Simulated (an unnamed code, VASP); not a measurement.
# Sc6As in VASP and in the unnamed code

```
CELL_PARAMETERS angstrom
-5.57029 5.57029 2.64596
5.57029 -5.57029 2.64596
5.57029 5.57029 -2.64596
ATOMIC_POSITIONS crystal
Sc 0.38996 0.88996 0.27992
Sc 0.61004 0.11004 0.72008
Sc 0.88996 0.61004 0.50000
Sc 0.11004 0.38996 0.50000
Sc 0.79794 0.90378 0.70172
Sc 0.59622 0.70206 0.29828
Sc 0.20206 0.09622 0.29828
Sc 0.40378 0.29794 0.70172
Sc 0.90378 0.20206 0.10583
Sc 0.70206 0.40378 0.10583
Sc 0.09622 0.79794 0.89417
Sc 0.29794 0.59622 0.89417
As 0.25000 0.25000 0.00000
As 0.75000 0.75000 0.00000
```

Alike in both runs: functional PBE; k mesh 4 × 4 × 4; occupations gaussian, width 0.2 eV; no spin polarisation.

The unnamed code relaxed the structure, and its values are those at the end. VASP's run is a single point on that final structure, the one shown.

|  | VASP | unnamed code |
| --- | --- | --- |
| version | VASP 6.6.1 | unnamed code |
| potentials or method | VASP PAW PBE potentials, release 64 (Sc_sv, As) | scalar-relativistic, plane waves, PAW |
| plane-wave cutoff (eV) | 520 | 420 |
| valence electrons in the cell | 142 | 162 |

VASP gave:

| Property | Result |
| --- | --- |
| gap on the k mesh at the Fermi level (eV) | none |
| pressure (GPa) | 0.1 |
| rms of the force components (eV/Å) | 0.025 |

Task: Estimate the unnamed code's values.

Result: gap on the k mesh at the Fermi level (eV): none; pressure (GPa): 0.0; rms of the force components (eV/Å): 0.022.

A gap of «none» marks a metal or a gap that the smearing closes. The functional is the same, so the differences come from potentials, cutoffs and numerics. VASP's potentials hold 142 valence electrons a cell and the unnamed code's 162, so a difference there can come from the potentials and not from the codes.

How long it took:

- unnamed code: 170 s of wall time on 1 thread of an Intel Xeon at 2.7 GHz, started by `dft run input.yaml --threads 1 --pin off --max-ram 2560MiB --backend cpu --events-out ev --progress --plain --runs-dir out`.

Each time is that of a single run on a host shared with other jobs, which can slow it. The unnamed code's time covers its whole relaxation, of 6 steps. The unnamed code was a development build.
